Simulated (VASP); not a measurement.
# MgSn2N2 in VASP: notebook, part 2 of 2

VASP 6.6.1. Earlier steps stand in the parts before.

## (4) Relaxation of cell and atoms, PBE

This run uses another cell than the first one, of 17.73 Å³/atom.

The input, INCAR:

```
PREC = Accurate
ENCUT = 600
EDIFF = 1E-7
ISMEAR = 0
SIGMA = 0.15
LREAL = F
LASPH = T
NELM = 120
ALGO = Normal
ISIF = 3
LWAVE = F
LCHARG = F
GGA = PE
IBRION = 2
NSW = 36
EDIFFG = -0.08
GGA_COMPAT = F
NELMIN = 4
```

The input, KPOINTS:

```
regular mesh
0
Gamma
  4 4 2
```

The input, POSCAR:

```
MgSn2N2
1.0
    3.6000000000      0.0000000000      0.0000000000
   -1.8000000000      3.1176914500      0.0000000000
    0.0000000000      0.0000000000      7.9000000000
Mg Sn N
1 2 2
Direct
    0.0000000000      0.0000000000      0.0000000000
    0.6666666700      0.3333333300      0.3600000000
    0.3333333300      0.6666666700      0.6400000000
    0.6666666700      0.3333333300      0.8300000000
    0.3333333300      0.6666666700      0.1700000000
```

Potentials or basis: VASP PAW PBE potentials, release 64 (Mg, Sn_d, N).

Run with:

```sh
> cat potpaw_PBE.64/Mg/POTCAR potpaw_PBE.64/Sn_d/POTCAR potpaw_PBE.64/N/POTCAR > POTCAR
> mpirun -np 1 vasp_std > vasp.out
```

OUTCAR:

```text
PREC = Accurate
   ENCUT = 600
   EDIFF = 1E-7
   ISMEAR = 0
   LREAL = F
   LASPH = T
   NELM = 120
   ISIF = 3
   GGA = PE
   IBRION = 2
   NSW = 36
   EDIFFG = -0.08
   NELMIN = 4

 ion  position               nearest neighbor table
   1  0.000  0.000  0.000-   4 2.47   5 2.47   5 2.47   4 2.47   4 2.47   5 2.47   2 3.52   3 3.52
                             3 3.52   2 3.52   3 3.52   2 3.52
   2  0.667  0.333  0.360-   5 2.56   5 2.56   5 2.56   3 3.04   3 3.04   3 3.04   1 3.52   1 3.52
                             1 3.52
   3  0.333  0.667  0.640-   4 2.56   4 2.56   4 2.56   2 3.04   2 3.04   2 3.04   1 3.52   1 3.52
                             1 3.52
   4  0.667  0.333  0.830-   1 2.47   1 2.47   1 2.47   3 2.56   3 2.56   3 2.56
   5  0.333  0.667  0.170-   1 2.47   1 2.47   1 2.47   2 2.56   2 2.56   2 2.56

  LATTYP: Found a hexagonal cell.
 ALAT       =     3.6000000000
 C/A-ratio  =     2.1944444444

  Lattice vectors:

 A1 = (   3.6000000000,   0.0000000000,   0.0000000000)
 A2 = (  -1.8000000000,   3.1176914500,   0.0000000000)
 A3 = (   0.0000000000,   0.0000000000,   7.9000000000)

Analysis of symmetry for initial positions (statically):
=====================================================================
 Subroutine PRICEL returns:
 Original cell was already a primitive cell.

 Routine SETGRP: Setting up the symmetry group for a
 hexagonal supercell.

 Subroutine GETGRP returns: Found 12 space group operations
 (whereof 12 operations were pure point group operations)
 out of a pool of 24 trial point group operations.

The static configuration has the point symmetry D_3d.

Analysis of symmetry for dynamics (positions and initial velocities):
=====================================================================
 Subroutine PRICEL returns:
 Original cell was already a primitive cell.

 Routine SETGRP: Setting up the symmetry group for a
 hexagonal supercell.

 Subroutine GETGRP returns: Found 12 space group operations
 (whereof 12 operations were pure point group operations)
 out of a pool of 24 trial point group operations.

The dynamic configuration has the point symmetry D_3d.

 Subroutine INISYM returns: Found 12 space group operations
 (whereof 12 operations are pure point group operations),
 and found     1 'primitive' translations

----------------------------------------------------------------------------------------

                                     Primitive cell

  volume of cell :      88.6671

  direct lattice vectors                    reciprocal lattice vectors
     3.600000000  0.000000000  0.000000000     0.277777778  0.160375075  0.000000000
    -1.800000000  3.117691450  0.000000000     0.000000000  0.320750150  0.000000000
     0.000000000  0.000000000  7.900000000     0.000000000  0.000000000  0.126582278

  length of vectors
     3.600000000  3.599999997  7.900000000     0.320750150  0.320750150  0.126582278

  position of ions in fractional coordinates (direct lattice)
     0.000000000  0.000000000  0.000000000
     0.666666670  0.333333330  0.360000000
     0.333333330  0.666666670  0.640000000
     0.666666670  0.333333330  0.830000000
     0.333333330  0.666666670  0.170000000

  ion indices of the primitive-cell ions
[... 34 lines left out ...]
            Coordinates               Weight
  0.000000  0.000000  0.000000      1.000000
  0.250000  0.000000  0.000000      6.000000
  0.500000  0.000000  0.000000      3.000000
  0.250000  0.250000  0.000000      6.000000
  0.000000  0.000000  0.500000      1.000000
  0.250000  0.000000  0.500000      6.000000
  0.500000  0.000000  0.500000      3.000000
  0.250000  0.250000  0.500000      6.000000
   k-points           NKPTS =      8   k-points in BZ     NKDIM =      8   number of bands    NBANDS=     24
   number of dos      NEDOS =    301   number of ions     NIONS =      5
   total plane-waves  NPLWV =  57600
   dimension x,y,z NGX =    30 NGY =   30 NGZ =   64
   dimension x,y,z NGXF=    60 NGYF=   60 NGZF=  128
   ions per type =               1   2   2
   NGX,Y,Z   is equivalent  to a cutoff of  13.85, 13.85, 13.47 a.u.
   NGXF,Y,Z  is equivalent  to a cutoff of  27.71, 27.71, 26.94 a.u.
 SYSTEM =  unknown system
   PREC   = accura    normal or accurate (medium, high low for compatibility)
   ISTART =      0    job   : 0-new  1-cont  2-samecut
   ICHARG =      2    charge: 1-file 2-atom 10-const
   ISPIN  =      1    spin polarized calculation?
   LNONCOLLINEAR =      F non collinear calculations
   LSORBIT =      F    spin-orbit coupling
   LASPH  =      T    aspherical Exc in radial PAW
   ENCUT  =  600.0 eV  44.10 Ry    6.64 a.u.   7.19  7.19 15.78*2*pi/ulx,y,z
   NELM   =    120;   NELMIN=  4; NELMDL= -5     # of ELM steps
   EDIFF  = 0.1E-06   stopping-criterion for ELM
   LREAL  =      F    real-space projection
   EDIFFG = -.8E-01   stopping-criterion for IOM
   NSW    =     36    number of steps for IOM
   IBRION =      2    ionic relax: 0-MD 1-quasi-New 2-CG
   NFREE  =      1    steps in history (QN), initial steepest desc. (CG)
   ISIF   =      3    stress and relaxation
   ISYM   =      2    0-nonsym 1-usesym 2-fastsym
   POTIM  = 0.5000    time-step for ionic-motion
   TEBEG  =    0.0;   TEEND  =   0.0 temperature during run
   PSTRESS=    0.0 pullay stress
   NELECT =      40.0000    total number of electrons
   NUPDOWN=      -1.0000    fix difference up-down
   EMIN   =  10.00;   EMAX   =-10.00  energy-range for DOS
   EFERMI =   0.00;   METHOD = LEGACY
   ISMEAR =     0;   SIGMA  =   0.15  broadening in eV -4-tet -1-fermi 0-gaus
   EFERMI_NEDOS =   21; number of points for ismear=-14 and -15
   IALGO  =     38    algorithm
   IMIX   =      4    mixing-type and parameters
     AMIX     =   0.40;   BMIX     =  1.00
     AMIX_MAG =   1.60;   BMIX_MAG =  1.00
  volume/ion in A,a.u.               =      17.73       119.67
  Fermi-wavevector in a.u.,A,eV,Ry     =   1.255569  2.372681 21.448952  1.576454
  Thomas-Fermi vector in A             =   2.389319
   LORBIT       =      0    0 simple, 1 ext, 2 COOP (PROOUT), +10 PAW based schemes
   GGA     = PE    functional components
   LHFCALC =     F    Hartree Fock is set to
   AEXX    =    0.0000 exact exchange contribution
   IVDW    =     0    specifies the selected vdW correction
   LEPSILON=     F    determine dielectric tensor
   LRPA    =     F    only Hartree local field effects (RPA)
 conjugate gradient relaxation of ions
 non-spin polarized calculation
 Gauss-broadening in eV      SIGMA  =   0.15
  energy-cutoff  :      600.00
  volume of cell :       88.67
 maximum number of plane-waves:      2974
 NGX is ok and might be reduce to    30
   NGX = 15   NGY = 15   NGZ = 31

--------------------------------------- Ionic step        1  -------------------------------------------

 number of electron      39.9999996 magnetization

 Free energy of the ion-electron system (eV)
  ---------------------------------------------------
  ext. energy  EPLUGINS =         0.00000000
  ---------------------------------------------------
  free energy    TOTEN  =       -24.26927902 eV

  energy without entropy =      -24.24420643  energy(sigma->0) =      -24.25674273

------------------------ aborting loop because EDIFF is reached ----------------------------------------

  FORCE on cell =-STRESS in cart. coord.  units (eV):
  Direction    XX          YY          ZZ          XY          YZ          ZX
  --------------------------------------------------------------------------------------
  -------------------------------------------------------------------------------------
  Total       -7.5193246     -7.5193246     -5.5464853      0.0000000      0.0000000      0.0000000
  in kB     -135.8709751   -135.8709747   -100.2226138      0.0000000      0.0000000      0.0000000
  external PRESSURE =    -123.9881879 kB  Pullay stress =       0.0000000 kB
[... 98 lines left out ...]
  FREE ENERGIE OF THE ION-ELECTRON SYSTEM (eV)
  ---------------------------------------------------
  free  energy   TOTEN  =       -25.5934052911 eV

  energy  without entropy=      -25.5697160279  energy(sigma->0) =      -25.58156066

[... ionic steps 4 to 16 ...]

--------------------------------------- Ionic step       17  -------------------------------------------

 number of electron      40.0000010 magnetization

------------------------ aborting loop because EDIFF is reached ----------------------------------------
[... 73 lines left out ...]
--------------------------------------- Ionic step       19  -------------------------------------------

 number of electron      40.0000015 magnetization

 Free energy of the ion-electron system (eV)
  ---------------------------------------------------
  ext. energy  EPLUGINS =         0.00000000
  ---------------------------------------------------
  free energy    TOTEN  =       -26.44216048 eV

  energy without entropy =      -26.44215817  energy(sigma->0) =      -26.44215932

 E-fermi :   6.7793     XC(G=0): -10.3757

 val. band max:        6.3543878851   @ k =   0.0000   0.0000   0.0000
 cond. band min:       7.2252599573   @ k =   0.5000   0.0000   0.0000
 fundamental gap:      0.8708720722
 Fermi energy:         6.7793246552

 k-point     1 :       0.0000    0.0000    0.0000
  band No.  band energies     occupation
      1     -14.6107      2.00000
      2     -14.6107      2.00000
      3     -14.6105      2.00000
      4     -14.6105      2.00000
      5     -14.5268      2.00000
      6     -14.5214      2.00000
[... 237 lines left out ...]
  FREE ENERGIE OF THE ION-ELECTRON SYSTEM (eV)
  ---------------------------------------------------
  free  energy   TOTEN  =       -26.4421604810 eV

  energy  without entropy=      -26.4421581651  energy(sigma->0) =      -26.44215932

 reached required accuracy - stopping structural energy minimisation
```

Wall time 6.6 min (1 thread of Intel Xeon (Emerald Rapids), shared host); peak memory 0.25 GiB.

Results:

| Item | Value |
| --- | --- |
| Free energy | -26.4422 eV |
| Relaxed volume | 16.59 Å³/atom |
| Relaxed cell | a = 3.246 Å, b = 3.246 Å, c = 9.092 Å, α = 90.00°, β = 90.00°, γ = 120.00° |
| Space group after relaxing (to 0.1 Å) | P-3m1 (No. 164) |
| Energy gained by relaxing | 434.6 meV/atom |
| Ionic steps | 19 |
| Pressure after relaxing | 0.1 GPa |
| Largest force after relaxing | 0.053 eV/Å |
| Band gap on the k mesh | 0.87 eV (least direct gap 1.51 eV) |

Forces on the atoms (eV/Å):
```
Mg   0.000  0.000  0.000
Sn   0.000  0.000 -0.053
Sn   0.000  0.000  0.053
N    0.000  0.000 -0.021
N    0.000  0.000  0.021
```

The path:
| step | energy change (eV) | largest force (eV/Å) | pressure (GPa) | volume (Å³) |
| --- | --- | --- | --- | --- |
| 1 | 0.0000 | 3.1939 | -12.40 | 88.67 |
| 2 | -1.3166 | 0.7989 | 4.62 | 72.19 |
| 3 | -1.3241 | 0.8083 | 2.82 | 73.11 |
| 4 | -1.6003 | 1.0314 | 3.39 | 73.94 |
| 5 | -1.9915 | 0.4805 | 4.24 | 75.77 |
| 6 | -2.0876 | 0.6782 | -3.99 | 83.82 |
| 7 | -2.1032 | 0.5829 | -2.05 | 81.47 |
| 8 | -2.1259 | 0.4866 | 0.69 | 81.02 |
| 9 | -2.1387 | 0.3314 | -0.41 | 81.20 |
| 10 | -2.1541 | 0.0915 | 0.50 | 80.43 |
| 11 | -2.1551 | 0.0494 | 0.82 | 80.17 |
| 12 | -2.1588 | 0.2734 | -0.38 | 81.28 |
| 13 | -2.1590 | 0.2332 | -0.17 | 81.08 |
| 14 | -2.1635 | 0.1742 | -0.23 | 81.54 |
| 15 | -2.1685 | 0.0846 | -0.32 | 82.53 |
| 16 | -2.1688 | 0.1285 | -0.33 | 82.82 |
| 17 | -2.1710 | 0.1096 | 0.08 | 82.70 |
| 18 | -2.1717 | 0.0928 | 0.45 | 82.59 |
| 19 | -2.1729 | 0.0525 | 0.11 | 82.96 |

Final structure:
```
Mg Sn N
1.0
     3.24609    0.00000    0.00000
    -1.62305    2.81120    0.00000
     0.00000    0.00000    9.09163
Mg Sn N
1 2 2
Direct
  0.00000 0.00000 0.00000
  0.66667 0.33333 0.28867
  0.33333 0.66667 0.71133
  0.66667 0.33333 0.85533
  0.33333 0.66667 0.14467
```

Caveat: the k points lie up to 0.56 Å⁻¹ apart in the final cell; a cell axis changed by over 15 % at a fixed basis, so the end point is rough; spin-orbit coupling is left out, which moves the levels of the heavy elements; the relaxation stopped at a loose force limit of 0.08 eV/Å, so its end isn't a converged minimum.

## (5) The runs side by side

| task | cell | k mesh | gap on the mesh (eV) | pressure (GPa) | largest force (eV/Å) |
| --- | --- | --- | --- | --- | --- |
| single point | a = 3.251, b = 3.251, c = 9.135 Å, angles 90.0, 90.0, 120.0°, 5 atoms, atomic positions A | 4 × 4 × 2 | 0.90 | 0.0 | 0.04 |
| single point | a = 3.574, b = 3.560, c = 8.142 Å, angles 90.2, 90.1, 120.1°, 5 atoms, atomic positions B | 3 × 3 × 2 | none | -0.3 | 0.03 |
| relaxation of cell and atoms | relaxed from a = 3.600, b = 3.600, c = 7.900 Å, angles 90.0, 90.0, 120.0°, 5 atoms, atomic positions C | 4 × 4 × 2 | 0.87 | 0.1 | 0.05 |

Alike in all rows: level PBE; potentials or basis VASP PAW PBE potentials, release 64 (Mg, Sn_d, N); no spin polarisation; cutoff (eV) 600; smearing gaussian 0.15 eV.

Caveats: all runs use coarse meshes; spin-orbit coupling is left out, which moves the levels of the heavy elements; a cell axis changed by over 15 % at a fixed basis, so the end point is rough (at least some runs); the relaxation stopped at a loose force limit of 0.08 eV/Å, so its end isn't a converged minimum (at least some runs).

Absolute energies hang on the potentials; compare differences alone.

The gap in the log of VASP goes by the Fermi energy; the results here count the filled bands.